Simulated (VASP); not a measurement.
A run of VASP 6.6.1 is set up as follows.

Contents of POSCAR:

```
Rh
1.0
    2.7845412492      0.0000000000      0.0000000000
   -1.3922706246      2.4114834597      0.0000000000
    0.0000000000      0.0000000000      4.5153441684
Rh
2
Direct
    0.3333333333      0.6666666667      0.2500000000
    0.6666666667      0.3333333333      0.7500000000
```

File INCAR.step1:

```
PREC = Accurate ; ENCUT = 520
EDIFF = 1E-5 ; ISMEAR = -1
SIGMA = 0.05 ; LREAL = False
LASPH = True ; NELM = 80
ALGO = Normal ; ISIF = 2
LWAVE = True ; LCHARG = False
GGA = PE ; NBANDS = 22
```

File INCAR.step2:

```
PREC = Accurate ; ENCUT = 520
EDIFF = 1E-6 ; ISMEAR = -1
SIGMA = 0.05 ; LREAL = False
LASPH = True ; NELM = 80
ALGO = Normal ; ISIF = 2
LWAVE = False ; LCHARG = False
GGA = PE ; LHFCALC = True
HFSCREEN = 0.2079 ; PRECFOCK = Normal
ISTART = 1 ; NBANDS = 22
```

File KPOINTS:

```
regular mesh
0
Gamma
  6 6 4
```

Potentials or basis: VASP PAW PBE potentials, release 64 (Rh_pv).

The run is started by

```bash
$ cat potpaw_PBE.64/Rh_pv/POTCAR > POTCAR
$ cp INCAR.step1 INCAR
$ mpirun -np 1 vasp_std > vasp.out
$ cp INCAR.step2 INCAR
$ mpirun -np 1 vasp_std > vasp.out
```

(1) What does it give for the band gap on the k mesh?

(2) Predict the pressure.

Answers

(1) zero (bands 15 and 16 overlap by 2.42 eV).

(2) -24.6 GPa.

Caveat: the k points lie up to 0.43 Å⁻¹ apart, too coarse for converged energies and pressures of a metal; the PAW data sets were made with another functional, which shifts forces and pressure a little.

Time and hardware: the HSE06 single point behind this (2 atoms in its input) took 2.7 h on one MPI rank of virtual AMD Turin. The host was shared with other jobs.
